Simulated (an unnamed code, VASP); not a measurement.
## LiAu6 in VASP and in the unnamed code

INCAR

```
PREC = Accurate
ENCUT = 600
EDIFF = 1E-6
ISMEAR = -1
SIGMA = 0.15
LREAL = F
LASPH = T
NELM = 100
ALGO = Fast
ISIF = 3
LWAVE = F
LCHARG = F
GGA = PE
IBRION = 2
NSW = 80
EDIFFG = -0.001
```

KPOINTS

```
Automatic mesh
0
Gamma
  8 8 8
```

The input POSCAR:

```
LiAu6
1.0
    0.0000000000      4.0198631000      4.0198631000
    4.0198631000      0.0000000000      4.0198631000
    4.0198631000      4.0198631000      0.0000000000
Li Au
1 6
Direct
    0.0000000000      0.0000000000      0.0000000000
    0.5000000000      0.5000000000      0.0000000000
    0.5000000000      0.0000000000      0.5000000000
    0.0000000000      0.0000000000      0.5000000000
    0.0000000000      0.5000000000      0.0000000000
    0.0000000000      0.5000000000      0.5000000000
    0.5000000000      0.0000000000      0.0000000000
```

Input for the unnamed code:

```yaml
crystal:
  lattice:
    - [0.0, 4.0198631, 4.0198631]
    - [4.0198631, 0.0, 4.0198631]
    - [4.0198631, 4.0198631, 0.0]
  atoms:
    - { symbol: Li, position: [0.0, 0.0, 0.0] }
    - { symbol: Au, position: [0.5, 0.5, 0.0] }
    - { symbol: Au, position: [0.5, 0.0, 0.5] }
    - { symbol: Au, position: [0.0, 0.0, 0.5] }
    - { symbol: Au, position: [0.0, 0.5, 0.0] }
    - { symbol: Au, position: [0.0, 0.5, 0.5] }
    - { symbol: Au, position: [0.5, 0.0, 0.0] }
basis:
  ecutwfc: 420
kpoints:
  mp_grid: { grid: [8, 8, 8] }
hamiltonian:
  xc: pbe
scf:
  occupations: { method: fermi_dirac, width: 0.15 }
output:
  forces: true
  stress: true
  eigenvalues: true
  write_density: true
  write_potential: true
  elf: true
  volumetric_format: npy
relax:
  adjacent_minimum: "off"
  f_tol: 0.001
  max_steps: 60
  cell: { stress_tol: 0.01 }
```

Alike in both runs: task relaxation of cell and atoms; functional PBE; k mesh 8 × 8 × 8; occupations fermi-dirac, width 0.15 eV; no spin polarisation.

```csv
,VASP,unnamed code
version,VASP 6.6.1,unnamed code
potentials or method,"VASP PAW PBE potentials, release 64 (Li_sv, Au)","scalar-relativistic, plane waves, PAW"
plane-wave cutoff (eV),600,420
valence electrons in the cell,69,117
```

|  | VASP | unnamed code | unnamed code less VASP |
| --- | --- | --- | --- |
| gap on the k mesh at the Fermi level, each at its own relaxed structure (eV) | none | none | - |
| relaxed volume (Å³/atom) | 18.54 | 18.56 | +0.022 |
| relaxed length of the cell vector where the two differ most in proportion (Å) | 5.683 | 5.685 | +0.0022 |

A gap of «none» marks a metal or a gap that the smearing closes. VASP's potentials hold 69 valence electrons a cell and the unnamed code's 117, so a difference there can come from the potentials and not from the codes.

Neither program's run includes spin-orbit coupling. Noted on VASP's run: the cutoff is under 1.25 times that of the potentials, so the pressure is a little rough.

Cost of the runs:

- unnamed code: 15 s of wall time on 4 threads of an Arm Neoverse N1, started by `dft run input.yaml --threads 4 --pin off --max-ram 8192MiB --backend cpu --events-out ev --progress --plain --runs-dir out`.

Each run was timed once on a shared host, so it is rough. The unnamed code's time covers its whole relaxation, of 2 steps. The unnamed code was a development build.
